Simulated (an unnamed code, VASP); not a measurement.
**One calculation of Sn2TeS, two programs**

```
Sn Te S
1.0
     4.26787    0.00000    0.00000
    -2.13394    3.69609    0.00000
     0.00000    0.00000   15.47303
Sn Te S
4 2 2
Direct
  0.33333 0.66667 0.61989
  0.66667 0.33333 0.11989
  0.66667 0.33333 0.35198
  0.33333 0.66667 0.85198
  0.00000 0.00000 0.00841
  0.00000 0.00000 0.50841
  0.33333 0.66667 0.26973
  0.66667 0.33333 0.76973
```

Change from the starting cell: the structure that the rattled cell fell into.

Alike in both runs: task relaxation of cell and atoms; functional PBE; k mesh 12 × 12 × 4; occupations gaussian, width 0.01 eV; no spin polarisation.

|  | VASP | unnamed code |
| --- | --- | --- |
| version | VASP 6.6.1 | unnamed code |
| potentials or method | VASP PAW PBE potentials, release 64 (Sn_d, Te, S) | scalar-relativistic, plane waves, PAW |
| plane-wave cutoff (eV) | 500 | 420 |
| valence electrons in the cell | 80 | 100 |

```csv
,VASP,unnamed code,unnamed code less VASP
"gap on the k mesh at the Fermi level, each at its own relaxed structure (eV)",0.07,0.08,+0.009
relaxed volume (Å³/atom),30.48,30.56,+0.072
relaxed length of the cell vector where the two differ most in proportion (Å),4.264,4.268,+0.0034
```

VASP's potentials hold 80 valence electrons a cell and the unnamed code's 100, so a difference there can come from the potentials and not from the codes.

Neither program's run includes spin-orbit coupling.

Time and hardware:

|  | VASP | unnamed code |
| --- | --- | --- |
| wall time | not given | 36 s |
| run on | 4 cores (one MPI rank each) | 4 threads |
| processor | virtual AMD Turin | Intel Xeon 6975P-C (Granite Rapids) |
| launch command | `mpirun -np 4 vasp_std > vasp.out` | `dft run input.yaml --threads 4 --pin off --max-ram 8192MiB --backend cpu --events-out ev --progress --plain --runs-dir out` |

Each run was timed once on a host shared with other jobs, which can slow it. The unnamed code's time covers its whole relaxation, of 4 steps. The unnamed code was a development build.
